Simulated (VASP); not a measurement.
# AlAs (Imm2) in VASP: notebook

The runs below take AlAs through relaxation of the atoms, with PBEsol.

Everything below comes from runs of VASP 6.6.1. Logs are shortened: lines on timing, memory, paths and dates and some standing lists are left out, and cuts for length are marked.

## Step 1: The cell of the first run

The structure is orthorhombic, space group Imm2 (No. 44). Conventional cell: a = 3.972 Å, b = 4.015 Å, c = 5.702 Å, α = 90.00°, β = 90.00°, γ = 90.00°. Within 3.2 Å of Al (site symmetry mm2) lie 4 As at 2.45 to 2.46 Å. Within 3.2 Å of As (site symmetry mm2) lie 4 Al at 2.45 to 2.46 Å.

## Step 2: Relaxation of the atoms, PBEsol (strained cell)

File INCAR:

```
SYSTEM = AlAs
  PREC = Accurate
  ENCUT = 450
  EDIFF = 1E-7
  ISMEAR = 0
  SIGMA = 0.02
  LREAL = .FALSE.
  LASPH = .TRUE.
  NELM = 120
  ALGO = Normal
  ISIF = 2
  LWAVE = .FALSE.
  LCHARG = .FALSE.
  GGA = PS
  IBRION = 2
  NSW = 60
  EDIFFG = -0.002
  GGA_COMPAT = .FALSE.
  NELMIN = 4
```

File KPOINTS:

```
regular mesh
0
G
  8 8 8
  0 0 0
```

File POSCAR:

```
AlAs
1.0
   -0.0148951191      2.8238211504      2.8508719576
    2.8238211504     -0.0148951191      2.8508719576
    2.8089260313      2.8089260313      0.0000000000
Al As
1 1
Direct
   -0.0008858304     -0.0008858304      0.0008858304
    0.2508858304      0.2508858304      0.2491141696
```

Potentials or basis: VASP PAW PBE potentials, release 64 (Al, As).

Launch:

```bash
> cat potpaw_PBE.64/Al/POTCAR potpaw_PBE.64/As/POTCAR > POTCAR
> mpirun -np 1 vasp_std > vasp.out
```

OUTCAR:

```text
SYSTEM = AlAs
   PREC = Accurate
   ENCUT = 450
   EDIFF = 1E-7
   ISMEAR = 0
   LREAL = .FALSE.
   LASPH = .TRUE.
   NELM = 120
   ISIF = 2
   GGA = PS
   IBRION = 2
   NSW = 60
   EDIFFG = -0.002
   NELMIN = 4

 ion  position               nearest neighbor table
   1  0.999  0.999  0.001-   2 2.45   2 2.45   2 2.46   2 2.46
   2  0.251  0.251  0.249-   1 2.45   1 2.45   1 2.46   1 2.46

  LATTYP: Found a body centered orthorhombic cell.
 ALAT       =     3.9724212892
 B/A-ratio  =     1.0106055617
 C/A-ratio  =     1.4353321312

  Lattice vectors:

 A1 = (   0.0148951191,  -2.8238211504,  -2.8508719576)
 A2 = (  -0.0148951191,   2.8238211504,  -2.8508719576)
 A3 = (   2.8238211504,  -0.0148951191,   2.8508719576)

Analysis of symmetry for initial positions (statically):
=====================================================================
 Subroutine PRICEL returns:
 Original cell was already a primitive cell.

 Routine SETGRP: Setting up the symmetry group for a
 body centered orthorhombic supercell.

 Subroutine GETGRP returns: Found  4 space group operations
 (whereof  4 operations were pure point group operations)
 out of a pool of  8 trial point group operations.

The static configuration has the point symmetry C_2v.

Analysis of symmetry for dynamics (positions and initial velocities):
=====================================================================
 Subroutine PRICEL returns:
 Original cell was already a primitive cell.

 Routine SETGRP: Setting up the symmetry group for a
 body centered orthorhombic supercell.

 Subroutine GETGRP returns: Found  4 space group operations
 (whereof  4 operations were pure point group operations)
 out of a pool of  8 trial point group operations.

The dynamic configuration has the point symmetry C_2v.

 Subroutine INISYM returns: Found  4 space group operations
 (whereof  4 operations are pure point group operations),
 and found     1 'primitive' translations

----------------------------------------------------------------------------------------

                                     Primitive cell

  volume of cell :      45.4642

  direct lattice vectors                    reciprocal lattice vectors
    -0.014895119  2.823821150  2.850871958    -0.176135955  0.176135955  0.175384937
     2.823821150 -0.014895119  2.850871958     0.176135955 -0.176135955  0.175384937
     2.808926031  2.808926031  0.000000000     0.178003975  0.178003975 -0.175384937

  length of vectors
     4.012687213  4.012687213  3.972421289     0.304643440  0.304643440  0.306807280

  position of ions in fractional coordinates (direct lattice)
     0.999114170  0.999114170  0.000885830
     0.250885830  0.250885830  0.249114170

  ion indices of the primitive-cell ions
   primitive index   ion index
                 1           1
                 2           2

----------------------------------------------------------------------------------------

 KPOINTS: regular mesh

Automatic generation of k-mesh.
 Grid dimensions read from file:
 generate k-points for:    8    8    8

 Generating k-lattice:

  Cartesian coordinates                     Fractional coordinates (reciprocal lattice)
    -0.022016994  0.022016994  0.021923117     0.125000000 -0.000000000  0.000000000
     0.022016994 -0.022016994  0.021923117    -0.000000000  0.125000000  0.000000000
     0.022250497  0.022250497 -0.021923117     0.000000000  0.000000000  0.125000000

  Length of vectors
     0.038080430  0.038080430  0.038350910

  Shift w.r.t. Gamma in fractional coordinates (k-lattice)
     0.000000000  0.000000000  0.000000000

 Subroutine IBZKPT returns following result:
 ===========================================

 Found     95 irreducible k-points:

 Following reciprocal coordinates:
            Coordinates               Weight
  0.000000  0.000000  0.000000      1.000000
  0.125000  0.000000  0.000000      4.000000
  0.250000  0.000000  0.000000      4.000000
  0.375000  0.000000  0.000000      4.000000
  0.500000  0.000000  0.000000      2.000000
  0.125000  0.125000  0.000000      2.000000
[... 16 lines left out ...]
  0.125000  0.000000  0.125000      4.000000
  0.250000  0.000000  0.125000      8.000000
 [... further k-points ...]
   k-points           NKPTS =     95   k-points in BZ     NKDIM =     95   number of bands    NBANDS=      8
   number of dos      NEDOS =    301   number of ions     NIONS =      2
   total plane-waves  NPLWV =  21952
   dimension x,y,z NGX =    28 NGY =   28 NGZ =   28
   dimension x,y,z NGXF=    56 NGYF=   56 NGZF=   56
   ions per type =               1   1
   NGX,Y,Z   is equivalent  to a cutoff of  11.60, 11.60, 11.72 a.u.
   NGXF,Y,Z  is equivalent  to a cutoff of  23.20, 23.20, 23.44 a.u.
 SYSTEM =  AlAs
   PREC   = accura    normal or accurate (medium, high low for compatibility)
   ISTART =      0    job   : 0-new  1-cont  2-samecut
   ICHARG =      2    charge: 1-file 2-atom 10-const
   ISPIN  =      1    spin polarized calculation?
   LNONCOLLINEAR =      F non collinear calculations
   LSORBIT =      F    spin-orbit coupling
   LASPH  =      T    aspherical Exc in radial PAW
   ENCUT  =  450.0 eV  33.07 Ry    5.75 a.u.   6.94  6.94  6.87*2*pi/ulx,y,z
   NELM   =    120;   NELMIN=  4; NELMDL= -5     # of ELM steps
   EDIFF  = 0.1E-06   stopping-criterion for ELM
   LREAL  =      F    real-space projection
   EDIFFG = -.2E-02   stopping-criterion for IOM
   NSW    =     60    number of steps for IOM
   IBRION =      2    ionic relax: 0-MD 1-quasi-New 2-CG
   NFREE  =      1    steps in history (QN), initial steepest desc. (CG)
   ISIF   =      2    stress and relaxation
   ISYM   =      2    0-nonsym 1-usesym 2-fastsym
   POTIM  = 0.5000    time-step for ionic-motion
   TEBEG  =    0.0;   TEEND  =   0.0 temperature during run
   PSTRESS=    0.0 pullay stress
   NELECT =       8.0000    total number of electrons
   NUPDOWN=      -1.0000    fix difference up-down
   EMIN   =  10.00;   EMAX   =-10.00  energy-range for DOS
   EFERMI =   0.00;   METHOD = LEGACY
   ISMEAR =     0;   SIGMA  =   0.02  broadening in eV -4-tet -1-fermi 0-gaus
   EFERMI_NEDOS =   21; number of points for ismear=-14 and -15
   IALGO  =     38    algorithm
   IMIX   =      4    mixing-type and parameters
     AMIX     =   0.40;   BMIX     =  1.00
     AMIX_MAG =   1.60;   BMIX_MAG =  1.00
  volume/ion in A,a.u.               =      22.73       153.40
  Fermi-wavevector in a.u.,A,eV,Ry     =   0.917378  1.733592 11.450415  0.841582
  Thomas-Fermi vector in A             =   2.042340
   LORBIT       =      0    0 simple, 1 ext, 2 COOP (PROOUT), +10 PAW based schemes
   GGA     = PS    functional components
   LHFCALC =     F    Hartree Fock is set to
   AEXX    =    0.0000 exact exchange contribution
   IVDW    =     0    specifies the selected vdW correction
   LEPSILON=     F    determine dielectric tensor
   LRPA    =     F    only Hartree local field effects (RPA)
 conjugate gradient relaxation of ions
 non-spin polarized calculation
 Gauss-broadening in eV      SIGMA  =   0.02
  energy-cutoff  :      450.00
  volume of cell :       45.46
 maximum number of plane-waves:      1001
   NGX = 13   NGY = 13   NGZ = 13

--------------------------------------- Ionic step        1  -------------------------------------------

 number of electron       7.9999999 magnetization

 Free energy of the ion-electron system (eV)
  ---------------------------------------------------
  ext. energy  EPLUGINS =         0.00000000
  ---------------------------------------------------
  free energy    TOTEN  =       -10.06259148 eV

  energy without entropy =      -10.06259148  energy(sigma->0) =      -10.06259148

------------------------ aborting loop because EDIFF is reached ----------------------------------------

  FORCE on cell =-STRESS in cart. coord.  units (eV):
  Direction    XX          YY          ZZ          XY          YZ          ZX
  --------------------------------------------------------------------------------------
  -------------------------------------------------------------------------------------
  Total        0.2242995      0.2242995      0.0756925      0.1491105      0.0000000      0.0000000
  in kB        7.9043991      7.9043991      2.6674317      5.2547106      0.0000000      0.0000000
  external PRESSURE =       6.1587433 kB  Pullay stress =       0.0000000 kB

 VOLUME and BASIS-vectors are now :
 -----------------------------------------------------------------------------
  energy-cutoff  :      450.00
  volume of cell :       45.46
      direct lattice vectors                 reciprocal lattice vectors
    -0.014895119  2.823821150  2.850871958    -0.176135955  0.176135955  0.175384937
     2.823821150 -0.014895119  2.850871958     0.176135955 -0.176135955  0.175384937
     2.808926031  2.808926031  0.000000000     0.178003975  0.178003975 -0.175384937

 POSITION                                       TOTAL-FORCE (eV/Angst)
 -----------------------------------------------------------------------------------
      2.80893      2.80893      5.69669         0.000000      0.000000      0.008306
      1.40446      1.40446      1.43049         0.000000      0.000000     -0.008306
 -----------------------------------------------------------------------------------
    total drift:                                0.000000      0.000000     -0.000009

  FREE ENERGIE OF THE ION-ELECTRON SYSTEM (eV)
  ---------------------------------------------------
  free  energy   TOTEN  =       -10.0625914798 eV

  energy  without entropy=      -10.0625914798  energy(sigma->0) =      -10.06259148

--------------------------------------- Ionic step        2  -------------------------------------------

 number of electron       7.9999999 magnetization

 Free energy of the ion-electron system (eV)
  ---------------------------------------------------
  ext. energy  EPLUGINS =         0.00000000
  ---------------------------------------------------
  free energy    TOTEN  =       -10.06259518 eV

  energy without entropy =      -10.06259518  energy(sigma->0) =      -10.06259518

 E-fermi :   3.9899     XC(G=0):  -9.1860

 val. band max:        3.8439261266   @ k =   0.0000   0.0000   0.0000
 cond. band min:       5.0888853304   @ k =   0.5000   0.0000   0.5000
 fundamental gap:      1.2449592038
 Fermi energy:         3.9899051795

 k-point     1 :       0.0000    0.0000    0.0000
  band No.  band energies     occupation
      1      -8.0920      2.00000
      2       3.7488      2.00000
      3       3.7507      2.00000
      4       3.8439      2.00000
      5       5.7366      0.00000
      6       7.9753      0.00000
      7       8.0537      0.00000
      8       8.0961      0.00000

 k-point     2 :       0.1250    0.0000    0.0000
  band No.  band energies     occupation
      1      -7.9404      2.00000
      2       2.3059      2.00000
      3       3.5885      2.00000
      4       3.6872      2.00000
      5       6.5275      0.00000
      6       8.3055      0.00000
      7       8.3745      0.00000
      8       8.3812      0.00000

 k-point     3 :       0.2500    0.0000    0.0000
  band No.  band energies     occupation
      1      -7.5200      2.00000
      2       0.3490      2.00000
      3       3.2710      2.00000
      4       3.3777      2.00000
      5       6.3636      0.00000
      6       8.6312      0.00000
      7       8.7182      0.00000
      8      10.1183      0.00000
[... 210 lines left out ...]
 k-point    23 :       0.1250    0.0000    0.1250
  band No.  band energies     occupation
      1      -7.8864      2.00000
      2       2.3948      2.00000
      3       3.2506      2.00000
      4       3.2874      2.00000
      5       7.1771      0.00000
      6       7.3654      0.00000
      7       8.8198      0.00000
      8       8.8901      0.00000

 k-point    24 :       0.2500    0.0000    0.1250
  band No.  band energies     occupation
      1      -7.5531      2.00000
      2       0.8697      2.00000
      3       2.8689      2.00000
      4       2.9599      2.00000
      5       7.0734      0.00000
      6       7.9179      0.00000
      7       9.3752      0.00000
      8       9.4671      0.00000

 [... further k-points ...]

------------------------ aborting loop because EDIFF is reached ----------------------------------------

  FORCE on cell =-STRESS in cart. coord.  units (eV):
  Direction    XX          YY          ZZ          XY          YZ          ZX
  --------------------------------------------------------------------------------------
  -------------------------------------------------------------------------------------
  Total        0.2248262      0.2248262      0.0763834      0.1556825      0.0000000      0.0000000
  in kB        7.9229619      7.9229619      2.6917816      5.4863104      0.0000000      0.0000000
  external PRESSURE =       6.1792351 kB  Pullay stress =       0.0000000 kB

 VOLUME and BASIS-vectors are now :
 -----------------------------------------------------------------------------
  energy-cutoff  :      450.00
  volume of cell :       45.46
      direct lattice vectors                 reciprocal lattice vectors
    -0.014895119  2.823821150  2.850871958    -0.176135955  0.176135955  0.175384937
     2.823821150 -0.014895119  2.850871958     0.176135955 -0.176135955  0.175384937
     2.808926031  2.808926031  0.000000000     0.178003975  0.178003975 -0.175384937

 POSITION                                       TOTAL-FORCE (eV/Angst)
 -----------------------------------------------------------------------------------
      2.80893      2.80893      5.69709         0.000000      0.000000      0.000830
      1.40446      1.40446      1.43009        -0.000000     -0.000000     -0.000830
 -----------------------------------------------------------------------------------
    total drift:                                0.000000      0.000000     -0.000016

  FREE ENERGIE OF THE ION-ELECTRON SYSTEM (eV)
  ---------------------------------------------------
  free  energy   TOTEN  =       -10.0625951821 eV

  energy  without entropy=      -10.0625951821  energy(sigma->0) =      -10.06259518

 reached required accuracy - stopping structural energy minimisation
```

Run time: 50 s. Hardware: 1 thread of Oxide Virtual Turin-like, shared host; peak memory 0.14 GiB.

What came out:

- Free energy: -10.0626 eV
- Energy gained by relaxing: 0.0 meV/atom
- Ionic steps: 2
- Pressure after relaxing: 0.6 GPa
- Band gap on the k mesh: 1.25 eV (least direct gap 1.89 eV)

Final structure:
```xyz
2
Lattice="-0.0149 2.8238 2.8509 2.8238 -0.0149 2.8509 2.8089 2.8089 0.0000" Properties=species:S:1:pos:R:3 pbc="T T T"
Al    2.8089    2.8089    5.6971
As    1.4045    1.4045    1.4301
```

Levels at points of the mesh, in eV from the valence-band top:
```csv
k point,band 1,band 2,band 3,band 4,band 5,band 6,band 7,band 8
"(0.00, 0.00, 0.00)",-11.94,-0.10,-0.09,0.00,1.89,4.13,4.21,4.25
"(0.50, 0.00, 0.00)",-10.53,-5.67,-0.92,-0.80,2.05,4.54,4.65,7.54
"(0.50, 0.50, 0.00)",-9.99,-5.54,-2.26,-2.14,1.29,2.22,10.19,10.23
"(0.00, 0.00, 0.50)",-10.50,-5.64,-0.93,-0.89,1.96,4.52,4.56,7.48
"(0.50, 0.00, 0.50)",-9.96,-5.48,-2.27,-2.26,1.24,2.12,10.10,10.27
```

Caveat: the cell differs from its parent crystal (strained cell); the PAW data sets were made with another functional, which shifts forces and pressure a little.

## Step 3: Relaxation of the atoms, PBEsol (strained cell)

File INCAR:

```
PREC = Accurate ; ENCUT = 450
EDIFF = 1E-7 ; ISMEAR = 0
SIGMA = 0.02 ; LREAL = F
LASPH = T ; NELM = 120
ALGO = Normal ; ISIF = 2
LWAVE = F ; LCHARG = F
GGA = PS ; IBRION = 2
NSW = 60 ; EDIFFG = -0.002
GGA_COMPAT = F ; NELMIN = 4
```

File KPOINTS:

```
regular mesh
0
Gamma
  8 8 8
```

File POSCAR:

```
AlAs
1.0
   -0.0145753980      2.8235014293      2.8511002038
    2.8235014293     -0.0145753980      2.8511002038
    2.8089260313      2.8089260313      0.0000000000
Al As
1 1
Direct
   -0.0008162055     -0.0008162055      0.0008162055
    0.2508162055      0.2508162055      0.2491837945
```

Potentials or basis: VASP PAW PBE potentials, release 64 (Al, As).

Launch:

```bash
> cat potpaw_PBE.64/Al/POTCAR potpaw_PBE.64/As/POTCAR > POTCAR
> mpirun -np 1 vasp_std > vasp.out
```

Run time: 42 s. Hardware: 1 thread of Oxide Virtual Turin-like, shared host; peak memory 0.14 GiB.

The run converged. Its results:

```
Free energy               : -10.0626 eV
Energy gained by relaxing : 0.0 meV/atom
Ionic steps               : 2
Pressure after relaxing   : 0.6 GPa
Band gap on the k mesh    : 1.25 eV (least direct gap 1.89 eV)
```

Stress tensor (GPa, compression positive):
```
0.81 0.54 0.00
0.54 0.81 0.00
0.00 0.00 0.27
```

Final structure:
```
Al As
1.0
    -0.01458    2.82350    2.85110
     2.82350   -0.01458    2.85110
     2.80893    2.80893    0.00000
Al As
1 1
Cartesian
  2.8089 2.8089 5.6977
  1.4045 1.4045 1.4301
```

Levels at points of the mesh, in eV from the valence-band top:
| k point | band 2 | band 3 | band 4 | band 5 | band 6 | band 7 |
| --- | --- | --- | --- | --- | --- | --- |
| (0.00, 0.00, 0.00) | -0.09 | -0.09 | 0.00 | 1.89 | 4.13 | 4.21 |
| (0.50, 0.00, 0.00) | -5.67 | -0.92 | -0.80 | 2.05 | 4.54 | 4.65 |
| (0.50, 0.50, 0.00) | -5.54 | -2.26 | -2.14 | 1.29 | 2.22 | 10.20 |
| (0.00, 0.00, 0.50) | -5.64 | -0.93 | -0.89 | 1.97 | 4.52 | 4.56 |
| (0.50, 0.00, 0.50) | -5.48 | -2.27 | -2.26 | 1.25 | 2.12 | 10.10 |

Caveat: the cell differs from its parent crystal (strained cell); the PAW data sets were made with another functional, which shifts forces and pressure a little.
